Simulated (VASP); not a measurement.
# Mo2N in VASP: single point with PBE+D3(BJ)

Aim: the single point of Mo2N with PBE+D3(BJ).

All numbers are computed with VASP 6.6.1; they aren't measurements. Logs are shortened: lines on timing, memory, paths and dates and some standing lists are left out, and cuts for length are marked.

### 1 The cell of the first run

The cell holds a slab with vacuum, 3 atoms: a = 2.772 Å, b = 2.772 Å, c = 19.821 Å, α = 90.00°, β = 90.00°, γ = 120.00°.

### 2 Single point, PBE+D3(BJ)

INCAR

```
PREC = Accurate
ENCUT = 520
EDIFF = 1E-6
ISMEAR = 0
SIGMA = 0.1
LREAL = False
LASPH = True
NELM = 120
ALGO = Normal
ISIF = 2
LWAVE = False
LCHARG = False
LDIPOL = True
IDIPOL = 3
DIPOL = 0.5 0.5 0.273
GGA = PE
IVDW = 12
NBANDS = 24
GGA_COMPAT = False
NELMDL = -8
```

KPOINTS

```
Automatic mesh
0
Gamma
  12 12 1
```

POSCAR

```
Mo2N
1.0
    2.7716718173      0.0000000000      0.0000000000
   -1.3858359087      2.4003382048      0.0000000000
    0.0000000000      0.0000000000     19.8208735580
Mo N
2 1
Direct
    0.3333333333      0.6666666667      0.3441257792
    0.6666666667      0.3333333333      0.2018074525
    0.0000000000      0.0000000000      0.2729666159
```

Potentials or basis: VASP PAW PBE potentials, release 64 (Mo_sv, N).

On the command line:

```console
$ cat potpaw_PBE.64/Mo_sv/POTCAR potpaw_PBE.64/N/POTCAR > POTCAR
$ mpirun -np 1 vasp_std > vasp.out
```

OUTCAR:

```text
PREC = Accurate
   ENCUT = 520
   EDIFF = 1E-6
   ISMEAR = 0
   LREAL = False
   LASPH = True
   NELM = 120
   ISIF = 2
   GGA = PE
   IVDW = 12
   NELMDL = -8
 IVDW          = 12

 ion  position               nearest neighbor table
   1  0.333  0.667  0.344-   3 2.13   3 2.13   3 2.13   2 3.24   2 3.24   2 3.24
   2  0.667  0.333  0.202-   3 2.13   3 2.13   3 2.13   1 3.24   1 3.24   1 3.24
   3  0.000  0.000  0.273-   1 2.13   1 2.13   1 2.13   2 2.13   2 2.13   2 2.13

  LATTYP: Found a hexagonal cell.
 ALAT       =     2.7716718173
 C/A-ratio  =     7.1512339355

  Lattice vectors:

 A1 = (   2.7716718173,   0.0000000000,   0.0000000000)
 A2 = (  -1.3858359087,   2.4003382048,   0.0000000000)
 A3 = (   0.0000000000,   0.0000000000,  19.8208735580)

Analysis of symmetry for initial positions (statically):
=====================================================================
 Subroutine PRICEL returns:
 Original cell was already a primitive cell.

 Routine SETGRP: Setting up the symmetry group for a
 hexagonal supercell.

 Subroutine GETGRP returns: Found 12 space group operations
 (whereof  6 operations were pure point group operations)
 out of a pool of 24 trial point group operations.

The static configuration has the point symmetry C_3v.
 The point group associated with its full space group is D_3d.

Analysis of symmetry for dynamics (positions and initial velocities):
=====================================================================
 Subroutine PRICEL returns:
 Original cell was already a primitive cell.

 Routine SETGRP: Setting up the symmetry group for a
 hexagonal supercell.

 Subroutine GETGRP returns: Found 12 space group operations
 (whereof  6 operations were pure point group operations)
 out of a pool of 24 trial point group operations.

The dynamic configuration has the point symmetry C_3v.
 The point group associated with its full space group is D_3d.

 Subroutine INISYM returns: Found 12 space group operations
 (whereof  6 operations are pure point group operations),
 and found     1 'primitive' translations

----------------------------------------------------------------------------------------

                                     Primitive cell

  volume of cell :     131.8673

  direct lattice vectors                    reciprocal lattice vectors
     2.771671817  0.000000000  0.000000000     0.360793076  0.208303979  0.000000000
    -1.385835909  2.400338205  0.000000000     0.000000000  0.416607959  0.000000000
     0.000000000  0.000000000 19.820873558     0.000000000  0.000000000  0.050451863

  length of vectors
     2.771671817  2.771671817 19.820873558     0.416607959  0.416607959  0.050451863

  position of ions in fractional coordinates (direct lattice)
     0.333333333  0.666666667  0.344125779
     0.666666667  0.333333333  0.201807452
     0.000000000  0.000000000  0.272966616

  ion indices of the primitive-cell ions
   primitive index   ion index
                 1           1
                 2           2
                 3           3

----------------------------------------------------------------------------------------

 KPOINTS: Automatic mesh

Automatic generation of k-mesh.
 Grid dimensions read from file:
 generate k-points for:   12   12    1

 Generating k-lattice:

  Cartesian coordinates                     Fractional coordinates (reciprocal lattice)
     0.030066090  0.017358665  0.000000000     0.083333333 -0.000000000  0.000000000
     0.000000000  0.034717330  0.000000000     0.000000000  0.083333333  0.000000000
     0.000000000  0.000000000  0.050451863     0.000000000  0.000000000  1.000000000

  Length of vectors
     0.034717330  0.034717330  0.050451863

  Shift w.r.t. Gamma in fractional coordinates (k-lattice)
     0.000000000  0.000000000  0.000000000

 Subroutine IBZKPT returns following result:
 ===========================================

 Found     19 irreducible k-points:

 Following reciprocal coordinates:
            Coordinates               Weight
  0.000000  0.000000  0.000000      1.000000
  0.083333  0.000000  0.000000      6.000000
  0.166667  0.000000  0.000000      6.000000
  0.250000  0.000000  0.000000      6.000000
  0.333333  0.000000  0.000000      6.000000
  0.416667  0.000000  0.000000      6.000000
[... 11 lines left out ...]
  0.333333  0.250000  0.000000     12.000000
  0.333333  0.333333  0.000000      2.000000
   k-points           NKPTS =     19   k-points in BZ     NKDIM =     19   number of bands    NBANDS=     24
   number of dos      NEDOS =    301   number of ions     NIONS =      3
   total plane-waves  NPLWV =  86400
   dimension x,y,z NGX =    24 NGY =   24 NGZ =  150
   dimension x,y,z NGXF=    48 NGYF=   48 NGZF=  300
   ions per type =               2   1
   NGX,Y,Z   is equivalent  to a cutoff of  14.40, 14.40, 12.58 a.u.
   NGXF,Y,Z  is equivalent  to a cutoff of  28.79, 28.79, 25.16 a.u.
 SYSTEM =  unknown system
   PREC   = accura    normal or accurate (medium, high low for compatibility)
   ISTART =      0    job   : 0-new  1-cont  2-samecut
   ICHARG =      2    charge: 1-file 2-atom 10-const
   ISPIN  =      1    spin polarized calculation?
   LNONCOLLINEAR =      F non collinear calculations
   LSORBIT =      F    spin-orbit coupling
   LASPH  =      T    aspherical Exc in radial PAW
   ENCUT  =  520.0 eV  38.22 Ry    6.18 a.u.   5.15  5.15 36.85*2*pi/ulx,y,z
   NELM   =    120;   NELMIN=  2; NELMDL= -8     # of ELM steps
   EDIFF  = 0.1E-05   stopping-criterion for ELM
   LREAL  =      F    real-space projection
   EDIFFG = 0.1E-04   stopping-criterion for IOM
   NSW    =      0    number of steps for IOM
   IBRION =     -1    ionic relax: 0-MD 1-quasi-New 2-CG
   NFREE  =      0    steps in history (QN), initial steepest desc. (CG)
   ISIF   =      2    stress and relaxation
   ISYM   =      2    0-nonsym 1-usesym 2-fastsym
   POTIM  = 0.5000    time-step for ionic-motion
   TEBEG  =    0.0;   TEEND  =   0.0 temperature during run
   PSTRESS=    0.0 pullay stress
   NELECT =      33.0000    total number of electrons
   NUPDOWN=      -1.0000    fix difference up-down
   EMIN   =  10.00;   EMAX   =-10.00  energy-range for DOS
   EFERMI =   0.00;   METHOD = LEGACY
   ISMEAR =     0;   SIGMA  =   0.10  broadening in eV -4-tet -1-fermi 0-gaus
   EFERMI_NEDOS =   21; number of points for ismear=-14 and -15
   IALGO  =     38    algorithm
   IMIX   =      4    mixing-type and parameters
     AMIX     =   0.40;   BMIX     =  1.00
     AMIX_MAG =   1.60;   BMIX_MAG =  1.00
  volume/ion in A,a.u.               =      43.96       296.63
  Fermi-wavevector in a.u.,A,eV,Ry     =   1.031653  1.949542 14.480799  1.064309
  Thomas-Fermi vector in A             =   2.165812
   LORBIT       =      0    0 simple, 1 ext, 2 COOP (PROOUT), +10 PAW based schemes
   GGA     = PE    functional components
   LHFCALC =     F    Hartree Fock is set to
   AEXX    =    0.0000 exact exchange contribution
   IVDW    =    12    specifies the selected vdW correction
   LEPSILON=     F    determine dielectric tensor
   LRPA    =     F    only Hartree local field effects (RPA)
 non-spin polarized calculation
 Gauss-broadening in eV      SIGMA  =   0.10
  energy-cutoff  :      520.00
  volume of cell :      131.87
 maximum number of plane-waves:      3571
 NGX is ok and might be reduce to    24
   NGX = 11   NGY = 11   NGZ = 73

 dipolmoment           0.000000      0.000000      0.000081 electrons x Angstroem

 number of electron      32.9999996 magnetization

 dipolmoment           0.000000      0.000000     -0.000004 electrons x Angstroem

 Free energy of the ion-electron system (eV)
  ---------------------------------------------------
  ext. energy  EPLUGINS =         0.00000000
  ---------------------------------------------------
  free energy    TOTEN  =       -28.03152074 eV

  energy without entropy =      -28.01557019  energy(sigma->0) =      -28.02354546

 E-fermi :  -0.1549     XC(G=0):  -4.6695

 val. band max:       -0.1659172830   @ k =   0.1667   0.0833   0.0000
 cond. band min:      -0.1303272072   @ k =   0.2500   0.2500   0.0000
 fundamental gap:      0.0355900759
 Fermi energy:        -0.1548872905

 k-point     1 :       0.0000    0.0000    0.0000
  band No.  band energies     occupation
      1     -61.6635      2.00000
      2     -61.6368      2.00000
      3     -36.1181      2.00000
      4     -35.7918      2.00000
      5     -35.0208      2.00000
      6     -35.0208      2.00000
[... 16 lines left out ...]
     23       3.6538      0.00000
     24       3.6538      0.00000

 k-point     2 :       0.0833    0.0000    0.0000
  band No.  band energies     occupation
      1     -61.6504      2.00000
      2     -61.6245      2.00000
      3     -36.0989      2.00000
      4     -35.7817      2.00000
      5     -35.1099      2.00000
      6     -35.0964      2.00000
[... 16 lines left out ...]
     23       3.4515      0.00000
     24       3.7307      0.00000

 k-point     3 :       0.1667    0.0000    0.0000
  band No.  band energies     occupation
      1     -61.6144      2.00000
      2     -61.5909      2.00000
      3     -36.0466      2.00000
      4     -35.7547      2.00000
      5     -35.3481      2.00000
      6     -35.3260      2.00000
[... 16 lines left out ...]
     23       3.4165      0.00000
     24       3.9523      0.00000

 k-point     4 :       0.2500    0.0000    0.0000
  band No.  band energies     occupation
      1     -61.5645      2.00000
      2     -61.5447      2.00000
      3     -35.9821      2.00000
      4     -35.7250      2.00000
      5     -35.6555      2.00000
      6     -35.6241      2.00000
[... 16 lines left out ...]
     23       4.2266      0.00000
     24       4.3612      0.00000

 k-point     5 :       0.3333    0.0000    0.0000
  band No.  band energies     occupation
      1     -61.5137      2.00000
      2     -61.4986      2.00000
      3     -36.0288      2.00000
      4     -35.9501      2.00000
      5     -35.8141      2.00000
      6     -35.6843      2.00000
[... 16 lines left out ...]
     23       4.4063      0.00000
     24       5.5743      0.00000

 k-point     6 :       0.4167    0.0000    0.0000
  band No.  band energies     occupation
      1     -61.4756      2.00000
      2     -61.4651      2.00000
      3     -36.2186      2.00000
      4     -36.1569      2.00000
      5     -35.7811      2.00000
      6     -35.6677      2.00000
[... 16 lines left out ...]
     23       4.6317      0.00000
     24       6.8687      0.00000
[... 244 lines left out ...]
 k-point    16 :       0.4167    0.1667    0.0000
  band No.  band energies     occupation
      1     -61.4489      2.00000
      2     -61.4429      2.00000
      3     -36.1914      2.00000
      4     -36.1334      2.00000
      5     -35.7360      2.00000
      6     -35.6653      2.00000
[... 16 lines left out ...]
     23       7.8522      0.00000
     24       8.1306      0.00000

 k-point    17 :       0.2500    0.2500    0.0000
  band No.  band energies     occupation
      1     -61.4617      2.00000
      2     -61.4530      2.00000
      3     -36.0686      2.00000
      4     -36.0123      2.00000
      5     -35.7522      2.00000
      6     -35.6739      2.00000
[... 16 lines left out ...]
     23       6.3584      0.00000
     24       7.0855      0.00000

 k-point    18 :       0.3333    0.2500    0.0000
  band No.  band energies     occupation
      1     -61.4416      2.00000
      2     -61.4372      2.00000
      3     -36.0753      2.00000
      4     -36.0209      2.00000
      5     -35.7379      2.00000
      6     -35.7129      2.00000
[... 16 lines left out ...]
     23       7.9963      0.00000
     24       8.1808      0.00000

 k-point    19 :       0.3333    0.3333    0.0000
  band No.  band energies     occupation
      1     -61.4328      2.00000
      2     -61.4328      2.00000
      3     -35.9589      2.00000
      4     -35.8791      2.00000
      5     -35.8791      2.00000
      6     -35.8717      2.00000
[... 16 lines left out ...]
     23       8.7850      0.00000
     24       8.7850      0.00000

------------------------ aborting loop because EDIFF is reached ----------------------------------------

 vacuum level on the upper side and lower side of the slab       (xc-potential included)        -0.180        -0.183

 Edisp (eV)   -1.02458

 E8    (eV) :    -0.4733

  FORCE on cell =-STRESS in cart. coord.  units (eV):
  Direction    XX          YY          ZZ          XY          YZ          ZX
  --------------------------------------------------------------------------------------
  -------------------------------------------------------------------------------------
  Total       0.23202     0.23202    -0.18889    -0.00000     0.00000     0.00000
  in kB       2.81901     2.81901    -2.29502    -0.00000     0.00000     0.00000
  external pressure =        1.11 kB  Pullay stress =        0.00 kB

 VOLUME and BASIS-vectors are now :
 -----------------------------------------------------------------------------
  energy-cutoff  :      520.00
  volume of cell :      131.87
      direct lattice vectors                 reciprocal lattice vectors
     2.771671817  0.000000000  0.000000000     0.360793076  0.208303979  0.000000000
    -1.385835909  2.400338205  0.000000000     0.000000000  0.416607959  0.000000000
     0.000000000  0.000000000 19.820873558     0.000000000  0.000000000  0.050451863

 POSITION                                       TOTAL-FORCE (eV/Angst)
 -----------------------------------------------------------------------------------
     -0.00000      1.60023      6.82087         0.000000     -0.000000     -0.054821
      1.38584      0.80011      4.00000        -0.000000      0.000000      0.054821
      0.00000      0.00000      5.41044        -0.000000      0.000000      0.000000
 -----------------------------------------------------------------------------------
    total drift:                               -0.000000     -0.000000     -0.000128

  FREE ENERGIE OF THE ION-ELECTRON SYSTEM (eV)
  ---------------------------------------------------
  free  energy   TOTEN  =       -29.0560976906 eV

  energy  without entropy=      -29.0401471332  energy(sigma->0) =      -29.04812241

 vacuum level on the upper side and lower side of the slab         4.849         4.847
```

It took 63 s on 1 thread of Intel Xeon 6975P-C (Granite Rapids), shared host; peak memory 0.28 GiB.

What came out:

| Item | Value |
| --- | --- |
| Free energy | -29.0561 eV |
| Largest force | 0.055 eV/Å |
| Dispersion energy per atom | -0.342 eV |

Forces in eV/Å, atoms in the order of the input:
```
Mo   0.000  0.000 -0.055
Mo   0.000  0.000  0.055
N    0.000  0.000  0.000
```

Levels at points of the mesh, in eV from the Fermi level:
| k point | band 14 | band 15 | band 16 | band 17 | band 18 | band 19 |
| --- | --- | --- | --- | --- | --- | --- |
| (0.00, 0.00, 0.00) | -1.13 | -1.13 | -0.97 | -0.94 | -0.47 | 0.49 |
| (0.50, 0.00, 0.00) | -2.01 | -0.74 | 0.45 | 1.06 | 1.10 | 2.34 |
